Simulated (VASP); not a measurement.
# CoO (Pm-3m) in VASP: single point with PBE+U

Aim: the single point of CoO with PBE+U.

Program: VASP 6.6.1. These are calculated values, not measurements. Logs are shortened: lines on timing, memory, paths and dates and some standing lists are left out, and cuts for length are marked.

**1. The cell of the first run**

It takes space group Pm-3m (No. 221, cubic). Conventional cell: a = 2.616 Å, b = 2.616 Å, c = 2.616 Å, α = 90.00°, β = 90.00°, γ = 90.00°. Within 3.0 Å of Co (site symmetry m-3m) lie 8 O at 2.27 Å and 6 Co at 2.62 Å. O (site symmetry m-3m) has 8 Co at 2.27 Å and 6 O at 2.62 Å within 3.0 Å.

**2. Single point, PBE+U**

INCAR

```
ALGO     = Normal         # electronic algorithm
EDIFF    = 1E-6           # SCF threshold, eV
ENCUT    = 700            # plane-wave cutoff, eV
GGA      = PE             # functional
GGA_COMPAT= False        
ISIF     = 2              # what is computed and relaxed
ISMEAR   = 0              # smearing method
LASPH    = True           # aspherical terms in the spheres
LCHARG   = True           # write CHGCAR
LDAU     = True           # DFT+U
LDAUJ    = 0 0          
LDAUL    = 2 -1           # shell
LDAUPRINT= 1            
LDAUTYPE = 2            
LDAUU    = 4 0            # U, eV
LELF     = True           # ELF
LMAXMIX  = 4              # l up to which the mixer works
LREAL    = False          # projectors in reciprocal space
LVHAR    = True         
LWAVE    = False          # write WAVECAR
NBANDS   = 18             # bands
NELM     = 200            # most SCF steps
PREC     = Accurate       # precision mode
SIGMA    = 0.05           # smearing width, eV
```

KPOINTS

```
k-points
0
Gamma
  16 16 16
```

POSCAR

```
CoO
1.0
    2.6161540276      0.0000000000      0.0000000000
    0.0000000000      2.6161540276      0.0000000000
    0.0000000000      0.0000000000      2.6161540276
Co O
1 1
Direct
    0.0000000000      0.0000000000      0.0000000000
    0.5000000000      0.5000000000      0.5000000000
```

Potentials or basis: VASP PAW PBE potentials, release 64 (Co_sv, O).

The run is started by

```sh
> cat potpaw_PBE.64/Co_sv/POTCAR potpaw_PBE.64/O/POTCAR > POTCAR
> mpirun -np 1 vasp_std > vasp.out
```

OUTCAR:

```text
EDIFF = 1E-6
   ENCUT = 700
   GGA = PE
   ISIF = 2
   ISMEAR = 0
   LASPH = True
   LREAL = False
   NELM = 200
   PREC = Accurate

 ion  position               nearest neighbor table
   1  0.000  0.000  0.000-
   2  0.500  0.500  0.500-

  LATTYP: Found a simple cubic cell.
 ALAT       =     2.6161540276

  Lattice vectors:

 A1 = (   2.6161540276,   0.0000000000,   0.0000000000)
 A2 = (   0.0000000000,   2.6161540276,   0.0000000000)
 A3 = (   0.0000000000,   0.0000000000,   2.6161540276)

Analysis of symmetry for initial positions (statically):
=====================================================================
 Subroutine PRICEL returns:
 Original cell was already a primitive cell.

 Routine SETGRP: Setting up the symmetry group for a
 simple cubic supercell.

 Subroutine GETGRP returns: Found 48 space group operations
 (whereof 48 operations were pure point group operations)
 out of a pool of 48 trial point group operations.

The static configuration has the point symmetry O_h .

Analysis of symmetry for dynamics (positions and initial velocities):
=====================================================================
 Subroutine PRICEL returns:
 Original cell was already a primitive cell.

 Routine SETGRP: Setting up the symmetry group for a
 simple cubic supercell.

 Subroutine GETGRP returns: Found 48 space group operations
 (whereof 48 operations were pure point group operations)
 out of a pool of 48 trial point group operations.

The dynamic configuration has the point symmetry O_h .

 Subroutine INISYM returns: Found 48 space group operations
 (whereof 48 operations are pure point group operations),
 and found     1 'primitive' translations

----------------------------------------------------------------------------------------

                                     Primitive cell

  volume of cell :      17.9056

  direct lattice vectors                    reciprocal lattice vectors
     2.616154028  0.000000000  0.000000000     0.382240491  0.000000000  0.000000000
     0.000000000  2.616154028  0.000000000     0.000000000  0.382240491  0.000000000
     0.000000000  0.000000000  2.616154028     0.000000000  0.000000000  0.382240491

  length of vectors
     2.616154028  2.616154028  2.616154028     0.382240491  0.382240491  0.382240491

  position of ions in fractional coordinates (direct lattice)
     0.000000000  0.000000000  0.000000000
     0.500000000  0.500000000  0.500000000

  ion indices of the primitive-cell ions
   primitive index   ion index
                 1           1
                 2           2

----------------------------------------------------------------------------------------

 KPOINTS: k-points

Automatic generation of k-mesh.
 Grid dimensions read from file:
 generate k-points for:   16   16   16

 Generating k-lattice:

  Cartesian coordinates                     Fractional coordinates (reciprocal lattice)
     0.023890031  0.000000000  0.000000000     0.062500000  0.000000000  0.000000000
     0.000000000  0.023890031  0.000000000     0.000000000  0.062500000  0.000000000
     0.000000000  0.000000000  0.023890031     0.000000000  0.000000000  0.062500000

  Length of vectors
     0.023890031  0.023890031  0.023890031

  Shift w.r.t. Gamma in fractional coordinates (k-lattice)
     0.000000000  0.000000000  0.000000000

 Subroutine IBZKPT returns following result:
 ===========================================

 Found    165 irreducible k-points:

 Following reciprocal coordinates:
            Coordinates               Weight
  0.000000  0.000000  0.000000      1.000000
  0.062500  0.000000  0.000000      6.000000
  0.125000  0.000000  0.000000      6.000000
  0.187500  0.000000  0.000000      6.000000
  0.250000  0.000000  0.000000      6.000000
  0.312500  0.000000  0.000000      6.000000
[... 16 lines left out ...]
  0.437500  0.125000  0.000000     24.000000
  0.500000  0.125000  0.000000     12.000000
 [... further k-points ...]
   k-points           NKPTS =    165   k-points in BZ     NKDIM =    165   number of bands    NBANDS=     18
   number of dos      NEDOS =    301   number of ions     NIONS =      2
   total plane-waves  NPLWV =  13824
   dimension x,y,z NGX =    24 NGY =   24 NGZ =   24
   dimension x,y,z NGXF=    48 NGYF=   48 NGZF=   48
   ions per type =               1   1
   NGX,Y,Z   is equivalent  to a cutoff of  15.25, 15.25, 15.25 a.u.
   NGXF,Y,Z  is equivalent  to a cutoff of  30.50, 30.50, 30.50 a.u.
 SYSTEM =  unknown system
   PREC   = accura    normal or accurate (medium, high low for compatibility)
   ISTART =      0    job   : 0-new  1-cont  2-samecut
   ICHARG =      2    charge: 1-file 2-atom 10-const
   ISPIN  =      1    spin polarized calculation?
   LNONCOLLINEAR =      F non collinear calculations
   LSORBIT =      F    spin-orbit coupling
   LASPH  =      T    aspherical Exc in radial PAW
   ENCUT  =  700.0 eV  51.45 Ry    7.17 a.u.   5.64  5.64  5.64*2*pi/ulx,y,z
   NELM   =    200;   NELMIN=  2; NELMDL= -5     # of ELM steps
   EDIFF  = 0.1E-05   stopping-criterion for ELM
   LREAL  =      F    real-space projection
   EDIFFG = 0.1E-04   stopping-criterion for IOM
   NSW    =      0    number of steps for IOM
   IBRION =     -1    ionic relax: 0-MD 1-quasi-New 2-CG
   NFREE  =      0    steps in history (QN), initial steepest desc. (CG)
   ISIF   =      2    stress and relaxation
   ISYM   =      2    0-nonsym 1-usesym 2-fastsym
   POTIM  = 0.5000    time-step for ionic-motion
   TEBEG  =    0.0;   TEEND  =   0.0 temperature during run
   PSTRESS=    0.0 pullay stress
   NELECT =      23.0000    total number of electrons
   NUPDOWN=      -1.0000    fix difference up-down
   EMIN   =  10.00;   EMAX   =-10.00  energy-range for DOS
   EFERMI =   0.00;   METHOD = LEGACY
   ISMEAR =     0;   SIGMA  =   0.05  broadening in eV -4-tet -1-fermi 0-gaus
   EFERMI_NEDOS =   21; number of points for ismear=-14 and -15
   IALGO  =     38    algorithm
   IMIX   =      4    mixing-type and parameters
     AMIX     =   0.40;   BMIX     =  1.00
     AMIX_MAG =   1.60;   BMIX_MAG =  1.00
  volume/ion in A,a.u.               =       8.95        60.42
  Fermi-wavevector in a.u.,A,eV,Ry     =   1.779593  3.362944 43.089010  3.166953
  Thomas-Fermi vector in A             =   2.844555
   LORBIT       =      0    0 simple, 1 ext, 2 COOP (PROOUT), +10 PAW based schemes
 LDA+U is selected, type is set to LDAUTYPE =  2
   angular momentum for each species LDAUL =     2   -1
   U (eV)           for each species LDAUU =   4.0  0.0
   J (eV)           for each species LDAUJ =   0.0  0.0
   GGA     = PE    functional components
   LHFCALC =     F    Hartree Fock is set to
   AEXX    =    0.0000 exact exchange contribution
   IVDW    =     0    specifies the selected vdW correction
   LEPSILON=     F    determine dielectric tensor
   LRPA    =     F    only Hartree local field effects (RPA)
 non-spin polarized calculation
 Gauss-broadening in eV      SIGMA  =   0.05
  energy-cutoff  :      700.00
  volume of cell :       17.91
 maximum number of plane-waves:       770
 NGX is ok and might be reduce to    24

atom =   1  type =  1  l = 2

 onsite density matrix

spin component  1

  0.5619 -0.0000 -0.0000 -0.0000 -0.0000
 -0.0000  0.5619  0.0000  0.0000  0.0000
 -0.0000  0.0000  0.8843 -0.0000  0.0000
 -0.0000  0.0000 -0.0000  0.5619 -0.0000
 -0.0000  0.0000  0.0000 -0.0000  0.8843

spin component  2

  0.5619 -0.0000 -0.0000 -0.0000 -0.0000
 -0.0000  0.5619  0.0000  0.0000  0.0000
 -0.0000  0.0000  0.8843 -0.0000  0.0000
 -0.0000  0.0000 -0.0000  0.5619 -0.0000
 -0.0000  0.0000  0.0000 -0.0000  0.8843

 occupancies and eigenvectors

  o =  0.5619  v =  1.0000  0.0000  0.0000  0.0000  0.0000  0.0000  0.0000  0.0000  0.0000  0.0000      0.0000  0.0000  0.0000  0.0000  0.0000  0.0000  0.0000  0.0000  0.0000  0.0000
  o =  0.5619  v =  0.0000  0.0000  0.0000  0.0000  0.0000  1.0000  0.0000  0.0000  0.0000  0.0000      0.0000  0.0000  0.0000  0.0000  0.0000  0.0000  0.0000  0.0000  0.0000  0.0000
  o =  0.5619  v =  0.0000 -0.2843  0.0000  0.9587  0.0000  0.0000  0.0000  0.0000  0.0000  0.0000      0.0000  0.0000  0.0000  0.0000  0.0000  0.0000  0.0000  0.0000  0.0000  0.0000
  o =  0.5619  v =  0.0000  0.0000  0.0000  0.0000  0.0000  0.0000 -0.2843  0.0000  0.9587  0.0000      0.0000  0.0000  0.0000  0.0000  0.0000  0.0000  0.0000  0.0000  0.0000  0.0000
  o =  0.5619  v =  0.0000 -0.9587  0.0000 -0.2843  0.0000  0.0000  0.0000  0.0000  0.0000  0.0000      0.0000  0.0000  0.0000  0.0000  0.0000  0.0000  0.0000  0.0000  0.0000  0.0000
  o =  0.5619  v =  0.0000  0.0000  0.0000  0.0000  0.0000  0.0000 -0.9587  0.0000 -0.2843  0.0000      0.0000  0.0000  0.0000  0.0000  0.0000  0.0000  0.0000  0.0000  0.0000  0.0000
  o =  0.8843  v =  0.0000  0.0000  0.0000  0.0000  0.0000  0.0000  0.0000  1.0000  0.0000 -0.0006      0.0000  0.0000  0.0000  0.0000  0.0000  0.0000  0.0000  0.0000  0.0000  0.0000
  o =  0.8843  v =  0.0000  0.0000  1.0000  0.0000 -0.0006  0.0000  0.0000  0.0000  0.0000  0.0000      0.0000  0.0000  0.0000  0.0000  0.0000  0.0000  0.0000  0.0000  0.0000  0.0000
  o =  0.8843  v =  0.0000  0.0000  0.0000  0.0000  0.0000  0.0000 -0.0000 -0.0006  0.0000 -1.0000      0.0000  0.0000  0.0000  0.0000  0.0000  0.0000  0.0000  0.0000  0.0000  0.0000
  o =  0.8843  v =  0.0000 -0.0000 -0.0006  0.0000 -1.0000  0.0000  0.0000  0.0000  0.0000  0.0000      0.0000  0.0000  0.0000  0.0000  0.0000  0.0000  0.0000  0.0000  0.0000  0.0000

 number of electron      22.9999970 magnetization

 Free energy of the ion-electron system (eV)
  ---------------------------------------------------
  ext. energy  EPLUGINS =         0.00000000
  ---------------------------------------------------
  free energy    TOTEN  =        -7.80902597 eV

  energy without entropy =       -7.80387419  energy(sigma->0) =       -7.80645008

 E-fermi :   9.4121     XC(G=0): -13.2642

 val. band max:        9.4095694976   @ k =   0.3125   0.0000   0.0000
 cond. band min:       9.4158962553   @ k =   0.3750   0.2500   0.1875
 fundamental gap:      0.0063267578
 Fermi energy:         9.4120864364

 k-point     1 :       0.0000    0.0000    0.0000
  band No.  band energies     occupation
      1     -84.7874      2.00000
      2     -48.0613      2.00000
      3     -48.0613      2.00000
      4     -48.0613      2.00000
      5     -10.9318      2.00000
      6       5.8781      2.00000
[... 10 lines left out ...]
     17      29.9750      0.00000
     18      29.9750      0.00000

 k-point     2 :       0.0625    0.0000    0.0000
  band No.  band energies     occupation
      1     -84.7871      2.00000
      2     -48.0655      2.00000
      3     -48.0610      2.00000
      4     -48.0610      2.00000
      5     -10.8929      2.00000
      6       5.6016      2.00000
[... 10 lines left out ...]
     17      29.9092      0.00000
     18      29.9182      0.00000

 k-point     3 :       0.1250    0.0000    0.0000
  band No.  band energies     occupation
      1     -84.7860      2.00000
      2     -48.0773      2.00000
      3     -48.0600      2.00000
      4     -48.0600      2.00000
      5     -10.7799      2.00000
      6       4.8882      2.00000
[... 10 lines left out ...]
     17      29.7070      0.00000
     18      29.7070      0.00000

 k-point     4 :       0.1875    0.0000    0.0000
  band No.  band energies     occupation
      1     -84.7844      2.00000
      2     -48.0947      2.00000
      3     -48.0585      2.00000
      4     -48.0585      2.00000
      5     -10.6037      2.00000
      6       3.9866      2.00000
[... 375 lines left out ...]
      4     -48.0524      2.00000
      5      -9.8341      2.00000
      6       1.8049      2.00000
[... 10 lines left out ...]
     17      27.2673      0.00000
     18      28.5234      0.00000

 k-point    23 :       0.4375    0.1250    0.0000
  band No.  band energies     occupation
      1     -84.7765      2.00000
      2     -48.1634      2.00000
      3     -48.0680      2.00000
      4     -48.0514      2.00000
      5      -9.6917      2.00000
      6       1.3990      2.00000
[... 10 lines left out ...]
     17      26.7673      0.00000
     18      28.3102      0.00000

 k-point    24 :       0.5000    0.1250    0.0000
  band No.  band energies     occupation
      1     -84.7762      2.00000
      2     -48.1675      2.00000
      3     -48.0677      2.00000
      4     -48.0511      2.00000
      5      -9.6401      2.00000
      6       1.2581      2.00000
[... 10 lines left out ...]
     17      26.4921      0.00000
     18      28.2337      0.00000

 [... further k-points ...]

------------------------ aborting loop because EDIFF is reached ----------------------------------------

  FORCE on cell =-STRESS in cart. coord.  units (eV):
  Direction    XX          YY          ZZ          XY          YZ          ZX
  --------------------------------------------------------------------------------------
  -------------------------------------------------------------------------------------
  Total       -1.4678411     -1.4678411     -1.4678411     -0.0000000      0.0000000     -0.0000000
  in kB     -131.3408148   -131.3408148   -131.3408148     -0.0000000      0.0000000     -0.0000000
  external PRESSURE =    -131.3408148 kB  Pullay stress =       0.0000000 kB

 VOLUME and BASIS-vectors are now :
 -----------------------------------------------------------------------------
  energy-cutoff  :      700.00
  volume of cell :       17.91
      direct lattice vectors                 reciprocal lattice vectors
     2.616154028  0.000000000  0.000000000     0.382240491  0.000000000  0.000000000
     0.000000000  2.616154028  0.000000000     0.000000000  0.382240491  0.000000000
     0.000000000  0.000000000  2.616154028     0.000000000  0.000000000  0.382240491

 POSITION                                       TOTAL-FORCE (eV/Angst)
 -----------------------------------------------------------------------------------
      0.00000      0.00000      0.00000         0.000000      0.000000      0.000000
      1.30808      1.30808      1.30808         0.000000      0.000000      0.000000
 -----------------------------------------------------------------------------------
    total drift:                                0.000000      0.000000     -0.000000

  FREE ENERGIE OF THE ION-ELECTRON SYSTEM (eV)
  ---------------------------------------------------
  free  energy   TOTEN  =        -7.8090259691 eV

  energy  without entropy=       -7.8038741922  energy(sigma->0) =       -7.80645008
```

It took 93 s on 1 thread of Intel Xeon Platinum 8259CL at 2.50GHz (Skylake/Cascade Lake), shared host; peak memory 0.2 GiB.

Results:

| Item | Value |
| --- | --- |
| Free energy | -7.8090 eV |
| Pressure | -13.1 GPa |
| Band gap on the k mesh | zero (an odd number of electrons rules out a gap without spin polarisation) |

Eigenvalues of the final occupation matrices:
```
    site  spin  trace               eigenvalues
site 1 d     1   3.45  0.56 0.56 0.56 0.88 0.88
site 1 d     2   3.45  0.56 0.56 0.56 0.88 0.88
```

Caveat: the cell stands under tension; an odd number of electrons without spin polarisation forces a metal; a magnetic or distorted state may lie lower; the run has no spin polarisation; U without spin polarisation on a metal has little footing. Spin polarisation is off, so any magnetic state and its effect on volume and gap are missing.
